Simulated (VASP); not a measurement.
Crystal: NaF.

```
Na F
1.0
     0.00000    2.32000    2.32000
     2.32000    0.00000    2.32000
     2.32000    2.32000    0.00000
Na F
1 1
Direct
  0.00000 0.00000 0.00000
  0.50000 0.50000 0.50000
```

| Quantity | Value |
| --- | --- |
| Program | VASP 6.6.1 |
| Task | relaxation of cell and atoms |
| Functional | LDA |
| Potentials or basis | VASP PAW LDA potentials, release 64 (Na_pv, F) |
| Cutoff | 600 eV |
| k mesh | 16 × 16 × 16 |
| Occupations | fermi-dirac, width 0.08 eV |
| Spin | no spin polarisation |

At the start: pressure -4.7 GPa; volume 12.49 Å³/atom.

Question: Where does the relaxation end?

Answer: Over 4 steps the energy falls by 17.9 meV/atom and the volume is 11.37 Å³/atom (-9.0 %); space group Fm-3m (No. 225, to 0.1 Å) before and after.

The path:
```tsv
step	energy change (eV)	largest force (eV/Å)	pressure (GPa)	volume (Å³)
1	0.0000	0.0000	-4.68	24.97
2	-0.0287	0.0000	-2.31	23.68
3	-0.0357	0.0000	-0.14	22.78
4	-0.0357	0.0000	0.02	22.73
```

Final structure:
```
CELL_PARAMETERS angstrom
0.00000 2.24835 2.24835
2.24835 0.00000 2.24835
2.24835 2.24835 0.00000
ATOMIC_POSITIONS crystal
Na 0.00000 0.00000 0.00000
F 0.50000 0.50000 0.50000
```

Cost: the LDA cell relaxation behind this (2 atoms in its input) took 3.2 min of wall time on one MPI rank of Intel Xeon 8259CL. Command: `mpirun -np 1 vasp_std > vasp.out`. The host was shared with other jobs, which can slow a run.
